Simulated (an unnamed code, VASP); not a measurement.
## Rh: VASP beside the unnamed code

The input INCAR:

```
  PREC = Accurate
  ENCUT = 520
  EDIFF = 1E-7
  ISMEAR = 0
  SIGMA = 0.15
  LREAL = False
  LASPH = True
  NELM = 60
  ALGO = Fast
  ISIF = 2
  LWAVE = False
  LCHARG = False
  GGA = CA
  NBANDS = 22
```

File KPOINTS:

```
Automatic mesh
0
Gamma
  21 21 12
```

The input POSCAR:

```
Rh
1.0
    2.7309790422      0.0000000000      0.0000000000
   -1.3654895211      2.3650972278      0.0000000000
    0.0000000000      0.0000000000      4.4284890000
Rh
2
Direct
    0.6349554968      0.2699109936      0.6822568036
    0.3333333333      0.6666666667      0.2500000000
```

Input for the unnamed code:

```yaml
crystal:
  lattice:
    - [2.7309790422, 0.0, 0.0]
    - [-1.3654895211, 2.3650972278, 0.0]
    - [0.0, 0.0, 4.428489]
  atoms:
    - { symbol: Rh, position: [0.6349554968, 0.2699109936, 0.6822568036] }
    - { symbol: Rh, position: [0.3333333333, 0.6666666667, 0.25] }
basis:
  ecutwfc: 420
kpoints:
  mp_grid: { grid: [21, 21, 12] }
hamiltonian:
  xc: lda
scf:
  occupations: { method: gaussian, width: 0.15 }
output:
  forces: true
  stress: true
  eigenvalues: true
```

Alike in both runs: task single point; functional LDA; k mesh 21 × 21 × 12; occupations gaussian, width 0.15 eV; no spin polarisation.

|  | VASP | unnamed code |
| --- | --- | --- |
| version | VASP 6.6.1 | unnamed code |
| potentials or method | VASP PAW LDA potentials, release 64 (Rh_pv) | scalar-relativistic, plane waves, PAW |
| plane-wave cutoff (eV) | 520 | 420 |
| valence electrons in the cell | 30 | 34 |

|  | VASP | unnamed code | unnamed code less VASP |
| --- | --- | --- | --- |
| gap on the k mesh at the Fermi level (eV) | none | none | - |
| pressure (GPa) | -5.2 | -6.1 | -0.86 |
| traceless stress, the component that is largest in VASP (GPa) | 7.69 | 7.54 | -0.147 |
| rms of the force components (eV/Å) | 1.737 | 1.693 | -0.0440 |

LDA's correlation is that of Perdew and Zunger in VASP and of Perdew and Wang (1992) in the unnamed code. Atom by atom the forces differ by 0.044 eV/Å (rms over components). A gap of «none» marks a metal or a gap that the smearing closes. VASP's potentials hold 30 valence electrons a cell and the unnamed code's 34, so a difference there can come from the potentials and not from the codes.
